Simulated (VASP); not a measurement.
## AlCo (rocksalt type): single point with PBE

The system is AlCo (rocksalt type).

```xyz
2
Lattice="0.0000 2.3944 2.3944 2.3944 0.0000 2.3944 2.3944 2.3944 0.0000" Properties=species:S:1:pos:R:3 pbc="T T T"
Co    0.0000    0.0000    0.0000
Al    2.3944    2.3944    2.3944
```

| Property | Result |
| --- | --- |
| Program | VASP 6.6.1 |
| Task | single point |
| Functional | PBE |
| Potentials or basis | VASP PAW PBE potentials, release 64 (Co, Al) |
| Cutoff | 520 eV |
| k mesh | 15 × 15 × 15 |
| Occupations | fermi-dirac, width 0.05 eV |
| Spin | no spin polarisation |
| Dipole correction | no |
| k mesh for the DOS | 23 × 23 × 23 |
| Occupations for the DOS | tetrahedron |
| Further INCAR settings | ALGO = Normal; EDIFF = 1e-07 |

```json
{"Valence electrons inside the program's atomic spheres": "Co 8.36; Al 0.84"}
```

Levels at points of the mesh, in eV from the Fermi level:
```
           k point  band 3  band 4  band 5  band 6  band 7  band 8  band 9  band 10
(0.00, 0.00, 0.00)   -1.44   -1.44   -1.29   -1.29    7.25    7.25    7.25    11.15
```

It took 3.7 min on 1 thread of AMD EPYC 7R13, with other jobs on the host, peak memory 0.22 GiB.

Caveat: the run has no spin polarisation. Spin polarisation is off, so any magnetic state and its effect on volume and gap are missing.
